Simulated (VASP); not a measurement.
A run of VASP 6.6.1 is set up as follows.

File INCAR:

```
PREC     = Accurate       # precision mode
ENCUT    = 520            # plane-wave cutoff, eV
EDIFF    = 1E-7           # SCF threshold, eV
ISMEAR   = -1             # smearing method
SIGMA    = 0.01           # smearing width, eV
LREAL    = Auto         
LASPH    = True           # aspherical terms in the spheres
NELM     = 80             # most SCF steps
ALGO     = Normal         # electronic algorithm
ISIF     = 2              # what is computed and relaxed
LWAVE    = False          # write WAVECAR
LCHARG   = False          # write CHGCAR
GGA      = PE             # functional
NBANDS   = 412            # bands
NELECT   = 720.0
```

The input KPOINTS:

```
regular mesh
0
Gamma
  1 1 1
```

The input POSCAR:

```
La36HO54
1.0
   11.8217180600     -0.0000000900      0.0000000000
   -5.9108589500     10.2379082000      0.0000000000
    0.0000000000      0.0000000000     12.3757188400
La O H
36 54 1
Direct
    0.2219038184      0.1082274815      0.3747295862
    0.1122773430      0.2225779882      0.1234822817
    0.2218840847      0.1076784435      0.8764569671
    0.1101253958      0.2167954592      0.6247373668
    0.2055385869      0.4297835976      0.3844591221
    0.1137279932      0.5511921869      0.1249045021
    0.2197006122      0.4421152184      0.8715279605
    0.1115772253      0.5576642121      0.6234752987
    0.2225154463      0.7747564117      0.3755533767
    0.1108642506      0.8863412167      0.1233244727
    0.2205688268      0.7766115758      0.8772578095
    0.1099413557      0.8874029570      0.6227894395
    0.5555718184      0.1107700936      0.3749078385
    0.4448870289      0.2205972154      0.1226757831
    0.5536372813      0.1079262510      0.8761061188
    0.4428640762      0.2183529092      0.6220720670
    0.5574804391      0.4395067784      0.3764011659
    0.4471722474      0.5498340022      0.1006280941
    0.5563919231      0.4409373440      0.8697560230
    0.4430169081      0.5543588523      0.6215445825
    0.5673977776      0.7919171468      0.3846280011
    0.4460220206      0.8835689736      0.1248944017
    0.5551381546      0.7775299304      0.8715934112
    0.4395527778      0.8856474255      0.6235442240
    0.8874400301      0.1098885688      0.3748885265
    0.7770465613      0.2203198179      0.1228068462
    0.8898287225      0.1073440061      0.8777080459
    0.7780199011      0.2191436010      0.6258461508
    0.8865840203      0.4417762878      0.3748936171
    0.7764948030      0.5522792312      0.1227114982
    0.8892784422      0.4435974607      0.8760439002
    0.7788729447      0.5544754807      0.6220151815
    0.8889633415      0.7752856272      0.3747244956
    0.7744561997      0.8848573256      0.1236215867
    0.8896495503      0.7753590797      0.8765166808
    0.7804801232      0.8869966299      0.6247815662
    0.2220953437      0.1092574770      0.1751659866
    0.1083341231      0.2173410785      0.3207607616
   -0.0006986402     -0.0018494989     -0.0019871169
    0.2224644116      0.1089796859      0.6774643242
    0.1107305836      0.2193839763      0.8222188247
   -0.0000532717     -0.0025928148      0.5018876948
    0.2326242797      0.4479700278      0.1828199258
    0.1095658365      0.5514304191      0.3239902305
    0.0082739890      0.3358367680      0.0019339483
    0.2200689285      0.4415471336      0.6730604588
    0.1102309231      0.5542280610      0.8209676651
   -0.0014813088      0.3268762461      0.4939540950
    0.2228139752      0.7743979400      0.1757901927
    0.1110116326      0.8861742880      0.3216702037
   -0.0012887461      0.6647715399     -0.0033144741
    0.2200568983      0.7771414692      0.6790114666
    0.1100153810      0.8873481606      0.8225094745
   -0.0018406047      0.6644477433      0.5000274392
    0.5547112977      0.1078532869      0.1755681450
    0.4442569596      0.2205088184      0.3211537892
    0.3325655438     -0.0014596703     -0.0031731490
    0.5570796552      0.1100644808      0.6754304221
    0.4445446148      0.2194627063      0.8205242161
    0.3327830969     -0.0009130742      0.5000910315
    0.5526505898      0.4444226263      0.1794997954
    0.4394970707      0.5580025654      0.3361740077
    0.3362673990      0.3351916195     -0.0009808723
    0.5547540330      0.4424625579      0.6724322124
    0.4439525352      0.5533009214      0.8201180983
    0.3292400508      0.3291538627      0.4966612509
    0.5491603310      0.7645603864      0.1828297030
    0.4458500959      0.8877677805      0.3238987611
    0.3354019710      0.6616281273     -0.0022026195
    0.5557549122      0.7772352413      0.6731558876
    0.4429502917      0.8869556029      0.8210618010
    0.3277142493      0.6699472095      0.5055181102
    0.8880303559      0.1091172199      0.1740235883
    0.7767693723      0.2206003439      0.3197800509
    0.6613549761     -0.0111616493      0.0018808604
    0.8881082672      0.1090661352      0.6782593487
    0.7778465954      0.2193806612      0.8264691637
    0.6702372385     -0.0011394847      0.4939620138
    0.8894869837      0.4426766671      0.1756383632
    0.7765785367      0.5529016240      0.3212370167
    0.6645260395      0.3328884176      0.0006625878
    0.8871618672      0.4401291740      0.6752880465
    0.7777943056      0.5527115461      0.8204257976
    0.6637694926      0.3331716785      0.4928480583
    0.8878812988      0.7751036564      0.1751646129
    0.7798487262      0.8888949669      0.3208495645
    0.6619871797      0.6607602771     -0.0009689134
    0.8884324052      0.7748542891      0.6775326030
    0.7778815789      0.8864362615      0.8222845179
    0.6683555952      0.6682259624      0.4970491072
    0.4053635502      0.5928086986      0.2814917699
```

Potentials or basis: VASP PAW PBE potentials, release 64 (La, O, H).

Launch:

```bash
$ cat potpaw_PBE.64/La/POTCAR potpaw_PBE.64/O/POTCAR potpaw_PBE.64/H/POTCAR > POTCAR
$ mpirun -np 1 vasp_gam > vasp.out
```

Q: Predict the largest force.

A: 0.125 eV/Å.

Forces on the atoms (eV/Å):
```
La  -0.001  0.000 -0.016
La  -0.001  0.001  0.014
La  -0.001  0.001 -0.012
La   0.002  0.000  0.015
La  -0.005 -0.003 -0.005
La  -0.002  0.001  0.012
La  -0.002 -0.002 -0.013
La  -0.002  0.000  0.017
La  -0.001  0.002 -0.014
La   0.000  0.000  0.011
La  -0.002  0.001 -0.014
La   0.001  0.001  0.016
La  -0.001 -0.001 -0.014
La   0.000 -0.002  0.013
La  -0.001  0.001 -0.013
La  -0.002  0.001  0.014
La  -0.009  0.009 -0.011
La   0.006 -0.001 -0.002
La   0.003 -0.003 -0.016
La   0.001 -0.003  0.015
La   0.008  0.008 -0.004
La  -0.001  0.001  0.011
La   0.001  0.004 -0.014
La  -0.001  0.002  0.017
La   0.001 -0.003 -0.015
La   0.001  0.000  0.013
La   0.000  0.002 -0.014
La   0.000  0.001  0.012
La  -0.001  0.000 -0.013
La   0.002  0.002  0.014
La   0.000  0.000 -0.012
La   0.001 -0.001  0.016
La  -0.002  0.001 -0.015
La   0.003  0.001  0.009
La   0.000  0.000 -0.014
La   0.000  0.000  0.014
O    0.000  0.002 -0.004
O    0.000  0.004  0.012
O    0.000  0.000  0.000
O    0.002 -0.007 -0.003
O    0.002 -0.002  0.003
O   -0.001 -0.001  0.000
O    0.001 -0.006 -0.006
O    0.004 -0.002  0.003
O    0.001 -0.001 -0.005
O    0.000  0.006 -0.002
O    0.000  0.000  0.003
O    0.000  0.000 -0.003
O   -0.001  0.000 -0.001
O    0.001 -0.002  0.006
O    0.000  0.001  0.001
O    0.000  0.001 -0.004
O   -0.001  0.000  0.003
O   -0.001 -0.005  0.000
O    0.002 -0.004 -0.003
O    0.001  0.000  0.003
O   -0.001  0.000  0.001
O    0.001  0.001 -0.007
O    0.001  0.000  0.005
O    0.000  0.001  0.000
O   -0.004  0.003 -0.011
O    0.077 -0.052  0.084
O    0.001  0.005  0.000
O    0.000  0.002  0.000
O    0.001  0.001  0.004
O    0.000  0.002  0.005
O   -0.001 -0.002 -0.003
O    0.002  0.001  0.006
O    0.000 -0.003  0.003
O   -0.002  0.002 -0.005
O    0.000  0.000  0.001
O   -0.002 -0.002 -0.004
O    0.000  0.000 -0.003
O    0.000  0.000  0.005
O    0.000  0.001 -0.004
O   -0.002  0.001 -0.003
O   -0.002  0.003  0.004
O   -0.002 -0.001 -0.002
O   -0.001 -0.003 -0.006
O    0.002 -0.001  0.001
O   -0.002  0.000  0.002
O    0.000  0.003 -0.002
O    0.000  0.000  0.007
O    0.004  0.001  0.001
O    0.000 -0.001 -0.005
O   -0.004  0.000  0.008
O   -0.004 -0.001  0.004
O    0.002 -0.004 -0.006
O    0.001 -0.005  0.003
O   -0.001  0.000  0.001
H   -0.071  0.043 -0.090
```

Caveat: the k points lie up to 0.61 Å⁻¹ apart; the cell carries a net charge on a neutralising background, which shifts energy and pressure.

Cost: the PBE single point behind this (91 atoms in its input) needed 1.9 h of wall time on one MPI rank of AMD EPYC 7571. The host was shared, so the time is rough.
